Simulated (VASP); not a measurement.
Write the native input for VASP 6.6.1 that does the following.

```yaml
Task: single point
Functional: PBE
Potentials_or_basis: VASP PAW PBE potentials, release 64 (Pb_d, F)
Cutoff: 600 eV
k_mesh: 2 × 2 × 2
Occupations: gaussian, width 0.02 eV
Spin: no spin polarisation
Dipole_correction: no
Further_INCAR_settings: ALGO = Normal; EDIFF = 1e-06; NBANDS = 21
```

The structure of PbF2 lies in POSCAR:

```
PbF2
1.0
    0.0000000000      2.9636600000      2.9636600000
    2.9636600000      0.0000000000      2.9636600000
    2.9636600000      2.9636600000      0.0000000000
Pb F
1 2
Direct
    0.0000000000      0.0000000000      0.0000000000
    0.2500000000      0.2500000000      0.2500000000
    0.7500000000      0.7500000000      0.7500000000
```

These files were run (other wordings do the same):

INCAR

```
PREC     = Accurate       # precision mode
ENCUT    = 600            # plane-wave cutoff, eV
EDIFF    = 1E-6           # SCF threshold, eV
ISMEAR   = 0              # smearing method
SIGMA    = 0.02           # smearing width, eV
LREAL    = False          # projectors in reciprocal space
LASPH    = True           # aspherical terms in the spheres
NELM     = 120            # most SCF steps
ALGO     = Normal         # electronic algorithm
ISIF     = 2              # what is computed and relaxed
LWAVE    = False          # write WAVECAR
LCHARG   = False          # write CHGCAR
GGA      = PE             # functional
NBANDS   = 21             # bands
GGA_COMPAT= False
```

KPOINTS

```
regular mesh
0
Gamma
  2 2 2
```

Potentials or basis: VASP PAW PBE potentials, release 64 (Pb_d, F).

Launch:

```sh
$ cat potpaw_PBE.64/Pb_d/POTCAR potpaw_PBE.64/F/POTCAR > POTCAR
$ mpirun -np 1 vasp_std > vasp.out
```

Results of the run:

```json
{"Pressure": "2.9 GPa", "Band gap on the k mesh": "4.44 eV (least direct gap 4.56 eV)"}
```

Caveat: the k points lie up to 0.92 Å⁻¹ apart; spin-orbit coupling is left out, which moves the levels of the heavy elements.

Run time: 6.1 s on 1 thread of Intel(R) Xeon(R) Processor (Emerald Rapids), with other jobs on the host, peak memory 0.2 GiB.
